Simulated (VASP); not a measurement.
The system is I.

```
I
1.0
     2.53835   -3.70662    0.00000
     2.53835    3.70662    0.00000
    -1.62087    0.00000    2.38110
I
1
Direct
  0.50000 0.50000 0.50000
```

| Property | Result |
| --- | --- |
| Program | VASP 6.6.1 |
| Task | relaxation of cell and atoms |
| Functional | BLYP |
| Potentials or basis | VASP PAW PBE potentials, release 64 (I) |
| Cutoff | 600 eV |
| k mesh | 7 × 7 × 11 |
| Occupations | fermi-dirac, width 0.05 eV |
| Spin | no spin polarisation |

At the start: pressure 3.1 GPa; volume 44.81 Å³/atom.

Question: How do energy, volume and symmetry change on relaxing?

Answer: Over 41 steps the energy falls by 126.3 meV/atom and the volume is 124.03 Å³/atom (+176.8 %); space group Immm (No. 71, to 0.1 Å) before and after.

Step by step:
| step | energy change (eV) | largest force (eV/Å) | pressure (GPa) | volume (Å³) |
| --- | --- | --- | --- | --- |
| 1 | 0.0000 | 0.0000 | 3.11 | 44.81 |
| 3 | -0.0427 | 0.0000 | 0.51 | 48.45 |
| 5 | -0.0798 | 0.0000 | 0.32 | 54.54 |
| 7 | -0.1064 | 0.0000 | -0.04 | 68.31 |
| 9 | -0.1077 | 0.0000 | -0.05 | 69.80 |
| 11 | -0.1159 | 0.0000 | -0.14 | 84.02 |
| 13 | -0.1234 | 0.0000 | -0.06 | 107.62 |
| 15 | -0.1239 | 0.0000 | 0.03 | 109.21 |
| 17 | -0.1240 | 0.0000 | 0.03 | 110.79 |
| 19 | -0.1241 | 0.0000 | -0.02 | 113.72 |
| 21 | -0.1242 | 0.0000 | -0.01 | 113.67 |
| 23 | -0.1246 | 0.0000 | -0.01 | 115.09 |
| 25 | -0.1256 | 0.0000 | -0.06 | 120.63 |
| 27 | -0.1258 | 0.0000 | -0.07 | 123.45 |
| 29 | -0.1258 | 0.0000 | -0.07 | 123.69 |
| 31 | -0.1261 | 0.0000 | -0.04 | 124.78 |
| 33 | -0.1262 | 0.0000 | -0.01 | 125.74 |
| 35 | -0.1262 | 0.0000 | 0.00 | 125.77 |
| 37 | -0.1262 | 0.0000 | 0.00 | 125.69 |
| 39 | -0.1262 | 0.0000 | 0.00 | 125.36 |
| 41 | -0.1263 | 0.0000 | 0.00 | 124.03 |

Final structure:
```xyz
1
Lattice="3.6539 -6.1172 0.6930 3.6539 6.1172 0.6930 -1.6930 0.0000 2.4533" Properties=species:S:1:pos:R:3 pbc="T T T"
I     2.8074    0.0000    1.9196
```

Caveat: the volume moved by over 15 % at a fixed basis, so the end points are rough; the PAW data sets were made with another functional, which shifts forces and pressure a little; an odd number of electrons without spin polarisation forces a metal; a magnetic or distorted state may lie lower.
